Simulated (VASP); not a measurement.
# Zn2BF (Cm) in VASP: single point with PBE

Aim: the single point of Zn2BF with PBE.

All numbers are computed with VASP 6.6.1; they aren't measurements. Logs are shortened: lines on timing, memory, paths and dates and some standing lists are left out, and cuts for length are marked.

## (1) The cell of the first run

The typed cell holds 4 atoms: a = 3.279 Å, b = 3.279 Å, c = 6.348 Å, α = 89.99°, β = 89.99°, γ = 60.08°.

The cell was generated, and may not be a known phase.

## (2) Single point, PBE

Input file INCAR:

```
  ALGO = Normal
  EDIFF = 1E-6
  ENCUT = 600
  GGA = PE
  GGA_COMPAT = F
  ISIF = 2
  ISMEAR = 0
  LASPH = T
  LCHARG = F
  LREAL = F
  LWAVE = F
  NBANDS = 25
  NELM = 120
  PREC = Accurate
  SIGMA = 0.15
```

Input file KPOINTS:

```
k-points
0
Gamma
  5 5 3
```

Input file POSCAR:

```
Zn2BF
1.0
    2.8386578111     -1.6414925420      0.0058649113
    2.8386578111      1.6414925420      0.0058649113
   -0.0118146078      0.0000000000      6.3477834031
Zn B F
2 1 1
Direct
    0.3332785619      0.3332785619      0.4456838872
    0.6668132797      0.6668132797     -0.0175739841
    0.3331229057      0.3331229057      0.1281093070
    0.6667857927      0.6667857927      0.6333807599
```

Potentials or basis: VASP PAW PBE potentials, release 64 (Zn, B, F).

Command:

```bash
$ cat potpaw_PBE.64/Zn/POTCAR potpaw_PBE.64/B/POTCAR potpaw_PBE.64/F/POTCAR > POTCAR
$ mpirun -np 1 vasp_std > vasp.out
```

OUTCAR:

```text
EDIFF = 1E-6
   ENCUT = 600
   GGA = PE
   ISIF = 2
   ISMEAR = 0
   LASPH = T
   LREAL = F
   NELM = 120
   PREC = Accurate

 ion  position               nearest neighbor table
   1  0.333  0.333  0.446-   3 2.02   4 2.24   4 2.24   4 2.24
   2  0.667  0.667  0.982-   3 2.11   3 2.11   3 2.11   4 2.22
   3  0.333  0.333  0.128-   1 2.02   2 2.11   2 2.11   2 2.11
   4  0.667  0.667  0.633-   2 2.22   1 2.24   1 2.24   1 2.24

  LATTYP: Found a base centered monoclinic cell.
 ALAT       =     5.6773277396
 B/A-ratio  =     0.5782623859
 C/A-ratio  =     1.1180954648
 COS(beta)  =    -0.0002048674

  Lattice vectors:

 A1 = (  -2.8386578111,   1.6414925420,  -0.0058649113)
 A2 = (  -2.8386578111,  -1.6414925420,  -0.0058649113)
 A3 = (  -0.0118146078,   0.0000000000,   6.3477834031)

Analysis of symmetry for initial positions (statically):
=====================================================================
 Subroutine PRICEL returns:
 Original cell was already a primitive cell.

 Routine SETGRP: Setting up the symmetry group for a
 base centered monoclinic supercell.

 Subroutine GETGRP returns: Found  2 space group operations
 (whereof  2 operations were pure point group operations)
 out of a pool of  4 trial point group operations.

The static configuration has the point symmetry C_1h.

Analysis of symmetry for dynamics (positions and initial velocities):
=====================================================================
 Subroutine PRICEL returns:
 Original cell was already a primitive cell.

 Routine SETGRP: Setting up the symmetry group for a
 base centered monoclinic supercell.

 Subroutine GETGRP returns: Found  2 space group operations
 (whereof  2 operations were pure point group operations)
 out of a pool of  4 trial point group operations.

The dynamic configuration has the point symmetry C_1h.

 Subroutine INISYM returns: Found  2 space group operations
 (whereof  2 operations are pure point group operations),
 and found     1 'primitive' translations

----------------------------------------------------------------------------------------

                                     Primitive cell

  volume of cell :      59.1569

  direct lattice vectors                    reciprocal lattice vectors
     2.838657811 -1.641492542  0.005864911     0.176138905 -0.304600836  0.000327833
     2.838657811  1.641492542  0.005864911     0.176138905  0.304600836  0.000327833
    -0.011814608  0.000000000  6.347783403    -0.000325480  0.000000000  0.157534700

  length of vectors
     3.279102062  3.279102062  6.347794398     0.351861749  0.351861749  0.157535036

  position of ions in fractional coordinates (direct lattice)
     0.333278562  0.333278562  0.445683887
     0.666813280  0.666813280  0.982426016
     0.333122906  0.333122906  0.128109307
     0.666785793  0.666785793  0.633380760

  ion indices of the primitive-cell ions
   primitive index   ion index
                 1           1
                 2           2
                 3           3
                 4           4

----------------------------------------------------------------------------------------

 KPOINTS: k-points

Automatic generation of k-mesh.
 Grid dimensions read from file:
 generate k-points for:    5    5    3

 Generating k-lattice:

  Cartesian coordinates                     Fractional coordinates (reciprocal lattice)
     0.035227781 -0.060920167  0.000065567     0.200000000  0.000000000 -0.000000000
     0.035227781  0.060920167  0.000065567     0.000000000  0.200000000 -0.000000000
    -0.000108493  0.000000000  0.052511567     0.000000000  0.000000000  0.333333333

  Length of vectors
     0.070372350  0.070372350  0.052511679

  Shift w.r.t. Gamma in fractional coordinates (k-lattice)
     0.000000000  0.000000000  0.000000000

 Subroutine IBZKPT returns following result:
 ===========================================

 Found     24 irreducible k-points:

 Following reciprocal coordinates:
            Coordinates               Weight
  0.000000  0.000000  0.000000      1.000000
  0.200000  0.000000 -0.000000      4.000000
  0.400000  0.000000 -0.000000      4.000000
  0.200000  0.200000 -0.000000      2.000000
  0.400000  0.200000 -0.000000      4.000000
 -0.400000  0.200000  0.000000      4.000000
[... 16 lines left out ...]
 -0.200000 -0.400000  0.333333      4.000000
 -0.200000 -0.200000  0.333333      2.000000
   k-points           NKPTS =     24   k-points in BZ     NKDIM =     24   number of bands    NBANDS=     25
   number of dos      NEDOS =    301   number of ions     NIONS =      4
   total plane-waves  NPLWV =  42336
   dimension x,y,z NGX =    28 NGY =   28 NGZ =   54
   dimension x,y,z NGXF=    56 NGYF=   56 NGZF=  108
   ions per type =               2   1   1
   NGX,Y,Z   is equivalent  to a cutoff of  14.20, 14.20, 14.14 a.u.
   NGXF,Y,Z  is equivalent  to a cutoff of  28.39, 28.39, 28.28 a.u.
 SYSTEM =  unknown system
   PREC   = accura    normal or accurate (medium, high low for compatibility)
   ISTART =      0    job   : 0-new  1-cont  2-samecut
   ICHARG =      2    charge: 1-file 2-atom 10-const
   ISPIN  =      1    spin polarized calculation?
   LNONCOLLINEAR =      F non collinear calculations
   LSORBIT =      F    spin-orbit coupling
   LASPH  =      T    aspherical Exc in radial PAW
   ENCUT  =  600.0 eV  44.10 Ry    6.64 a.u.   6.55  6.55 12.68*2*pi/ulx,y,z
   NELM   =    120;   NELMIN=  2; NELMDL= -5     # of ELM steps
   EDIFF  = 0.1E-05   stopping-criterion for ELM
   LREAL  =      F    real-space projection
   EDIFFG = 0.1E-04   stopping-criterion for IOM
   NSW    =      0    number of steps for IOM
   IBRION =     -1    ionic relax: 0-MD 1-quasi-New 2-CG
   NFREE  =      0    steps in history (QN), initial steepest desc. (CG)
   ISIF   =      2    stress and relaxation
   ISYM   =      2    0-nonsym 1-usesym 2-fastsym
   POTIM  = 0.5000    time-step for ionic-motion
   TEBEG  =    0.0;   TEEND  =   0.0 temperature during run
   PSTRESS=    0.0 pullay stress
   NELECT =      34.0000    total number of electrons
   NUPDOWN=      -1.0000    fix difference up-down
   EMIN   =  10.00;   EMAX   =-10.00  energy-range for DOS
   EFERMI =   0.00;   METHOD = LEGACY
   ISMEAR =     0;   SIGMA  =   0.15  broadening in eV -4-tet -1-fermi 0-gaus
   EFERMI_NEDOS =   21; number of points for ismear=-14 and -15
   IALGO  =     38    algorithm
   IMIX   =      4    mixing-type and parameters
     AMIX     =   0.40;   BMIX     =  1.00
     AMIX_MAG =   1.60;   BMIX_MAG =  1.00
  volume/ion in A,a.u.               =      14.79        99.80
  Fermi-wavevector in a.u.,A,eV,Ry     =   1.361129  2.572161 25.207128  1.852672
  Thomas-Fermi vector in A             =   2.487732
   LORBIT       =      0    0 simple, 1 ext, 2 COOP (PROOUT), +10 PAW based schemes
   GGA     = PE    functional components
   LHFCALC =     F    Hartree Fock is set to
   AEXX    =    0.0000 exact exchange contribution
   IVDW    =     0    specifies the selected vdW correction
   LEPSILON=     F    determine dielectric tensor
   LRPA    =     F    only Hartree local field effects (RPA)
 non-spin polarized calculation
 Gauss-broadening in eV      SIGMA  =   0.15
  energy-cutoff  :      600.00
  volume of cell :       59.16
 maximum number of plane-waves:      2013
 NGX is ok and might be reduce to    28
   NGX = 13   NGY = 13   NGZ = 25

 number of electron      34.0000015 magnetization

 Free energy of the ion-electron system (eV)
  ---------------------------------------------------
  ext. energy  EPLUGINS =         0.00000000
  ---------------------------------------------------
  free energy    TOTEN  =       -11.61420041 eV

  energy without entropy =      -11.60573376  energy(sigma->0) =      -11.60996709

 E-fermi :   2.0328     XC(G=0):  -9.9810

 val. band max:        1.3548438587   @ k =  -0.4000   0.2000   0.0000
 cond. band min:       2.1022319583   @ k =   0.2000   0.0000  -0.0000
 fundamental gap:      0.7473880996
 Fermi energy:         2.0328391648

 k-point     1 :       0.0000    0.0000    0.0000
  band No.  band energies     occupation
      1     -22.9793      2.00000
      2      -7.7392      2.00000
      3      -6.2488      2.00000
      4      -5.7012      2.00000
      5      -5.6984      2.00000
      6      -5.4561      2.00000
[... 17 lines left out ...]
     24      12.3061      0.00000
     25      13.5747      0.00000

 k-point     2 :       0.2000    0.0000   -0.0000
  band No.  band energies     occupation
      1     -22.9289      2.00000
      2      -7.2674      2.00000
      3      -6.1021      2.00000
      4      -5.7741      2.00000
      5      -5.6782      2.00000
      6      -5.4660      2.00000
[... 17 lines left out ...]
     24      11.9178      0.00000
     25      12.4467      0.00000

 k-point     3 :       0.4000    0.0000   -0.0000
  band No.  band energies     occupation
      1     -22.8462      2.00000
      2      -6.5289      2.00000
      3      -6.0535      2.00000
      4      -5.8989      2.00000
      5      -5.6948      2.00000
      6      -5.5172      2.00000
[... 17 lines left out ...]
     24      10.7710      0.00000
     25      12.3632      0.00000

 k-point     4 :       0.2000    0.2000   -0.0000
  band No.  band energies     occupation
      1     -22.9287      2.00000
      2      -7.2662      2.00000
      3      -6.1016      2.00000
      4      -5.7728      2.00000
      5      -5.6804      2.00000
      6      -5.4652      2.00000
[... 17 lines left out ...]
     24      11.8951      0.00000
     25      12.4529      0.00000
[... 477 lines left out ...]
 k-point    22 :      -0.4000   -0.4000    0.3333
  band No.  band energies     occupation
      1     -22.8454      2.00000
      2      -6.5532      2.00000
      3      -6.0554      2.00000
      4      -5.8638      2.00000
      5      -5.6581      2.00000
      6      -5.5794      2.00000
[... 17 lines left out ...]
     24      10.8430      0.00000
     25      11.7958      0.00000

 k-point    23 :      -0.2000   -0.4000    0.3333
  band No.  band energies     occupation
      1     -22.8617      2.00000
      2      -6.6498      2.00000
      3      -6.0703      2.00000
      4      -5.8238      2.00000
      5      -5.6964      2.00000
      6      -5.4377      2.00000
[... 17 lines left out ...]
     24      11.2585      0.00000
     25      13.2352      0.00000

 k-point    24 :      -0.2000   -0.2000    0.3333
  band No.  band energies     occupation
      1     -22.9285      2.00000
      2      -7.3355      2.00000
      3      -6.1235      2.00000
      4      -5.7761      2.00000
      5      -5.6617      2.00000
      6      -5.5539      2.00000
[... 17 lines left out ...]
     24      12.0637      0.00000
     25      12.8388      0.00000

------------------------ aborting loop because EDIFF is reached ----------------------------------------

  FORCE on cell =-STRESS in cart. coord.  units (eV):
  Direction    XX          YY          ZZ          XY          YZ          ZX
  --------------------------------------------------------------------------------------
  -------------------------------------------------------------------------------------
  Total       -0.0185326     -0.0144595      0.0677338      0.0000000      0.0000000     -0.0013602
  in kB       -0.5019281     -0.3916126      1.8344677      0.0000000      0.0000000     -0.0368397
  external PRESSURE =       0.3136423 kB  Pullay stress =       0.0000000 kB

 VOLUME and BASIS-vectors are now :
 -----------------------------------------------------------------------------
  energy-cutoff  :      600.00
  volume of cell :       59.16
      direct lattice vectors                 reciprocal lattice vectors
     2.838657811 -1.641492542  0.005864911     0.176138905 -0.304600836  0.000327833
     2.838657811  1.641492542  0.005864911     0.176138905  0.304600836  0.000327833
    -0.011814608  0.000000000  6.347783403    -0.000325480  0.000000000  0.157534700

 POSITION                                       TOTAL-FORCE (eV/Angst)
 -----------------------------------------------------------------------------------
      1.88686      0.00000      2.83301         0.001133      0.000000      0.004194
      3.77410      0.00000      6.24405        -0.000564      0.000000     -0.033296
      1.88973      0.00000      0.81712         0.000122      0.000000      0.015260
      3.77807      0.00000      4.02839        -0.000690      0.000000      0.013842
 -----------------------------------------------------------------------------------
    total drift:                                0.000028     -0.000000     -0.002839

  FREE ENERGIE OF THE ION-ELECTRON SYSTEM (eV)
  ---------------------------------------------------
  free  energy   TOTEN  =       -11.6142004124 eV

  energy  without entropy=      -11.6057337639  energy(sigma->0) =      -11.60996709
```

Wall time 74 s (1 thread of Intel Xeon 8481C, shared host); peak memory 0.21 GiB.

Results:

| Item | Value |
| --- | --- |
| Free energy | -11.6142 eV |
| Pressure | 0.0 GPa |
| Largest force | 0.033 eV/Å |
| Band gap on the k mesh | zero (bands 17 and 18 overlap by 1.58 eV) |

Forces in eV/Å, atoms in the order of the input:
```
Zn   0.001  0.000  0.004
Zn  -0.001  0.000 -0.033
B    0.000  0.000  0.015
F   -0.001  0.000  0.014
```

Levels at points of the mesh, in eV from the Fermi level:
```tsv
k point	band 14	band 15	band 16	band 17	band 18	band 19	band 20	band 21
(0.00, 0.00, 0.00)	-5.39	-5.39	-2.95	-0.97	3.19	3.21	5.88	8.09
```

Caveat: the k points lie up to 0.44 Å⁻¹ apart, too coarse for converged energies and pressures of a metal.

The gap in the log of VASP goes by the Fermi energy; the results here count the filled bands.